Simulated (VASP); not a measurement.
Set up this calculation in VASP 6.6.1, as the native input.

- Task: single point
- Functional: PBEsol
- Potentials or basis: VASP PAW PBE potentials, release 64 (Mg, Se)
- Cutoff: 600 eV
- k mesh: 6 × 6 × 6
- Occupations: gaussian, width 0.02 eV
- Spin: no spin polarisation
- Dipole correction: no
- Further INCAR settings: ALGO = Normal; EDIFF = 1e-06; NBANDS = 11

The structure of MgSe lies in POSCAR:

```
MgSe
1.0
    0.0157113838      2.9825863971      2.9489894885
    2.9825863971      0.0157113838      2.9489894885
    2.9982977809      2.9982977809      0.0000000000
Mg Se
1 1
Direct
    0.0010706371      0.0010706371     -0.0010706371
    0.2489293629      0.2489293629      0.2510706371
```

This cell differs from its parent crystal: strained cell.

These files were run (other wordings do the same):

INCAR

```
SYSTEM = MgSe
PREC = Accurate ; ENCUT = 600
EDIFF = 1E-6 ; ISMEAR = 0
SIGMA = 0.02 ; LREAL = .FALSE.
LASPH = .TRUE. ; NELM = 120
ALGO = Normal ; ISIF = 2
LWAVE = .FALSE. ; LCHARG = .FALSE.
GGA = PS ; NBANDS = 11
GGA_COMPAT = .FALSE.
```

KPOINTS

```
regular mesh
0
G
  6 6 6
  0 0 0
```

Potentials or basis: VASP PAW PBE potentials, release 64 (Mg, Se).

Run with:

```bash
$ cat potpaw_PBE.64/Mg/POTCAR potpaw_PBE.64/Se/POTCAR > POTCAR
$ mpirun -np 1 vasp_std > vasp.out
```

Results of the run:

| Property | Result |
| --- | --- |
| Pressure | -0.1 GPa |
| Band gap on the k mesh | 2.49 eV |

Caveat: the cell differs from its parent crystal (strained cell); the PAW data sets were made with another functional, which shifts forces and pressure a little.

Run time: 41 s on 1 thread of AMD EPYC 7R43 64-Core Processor (Zen 3) (shared host), peak memory 0.18 GiB.
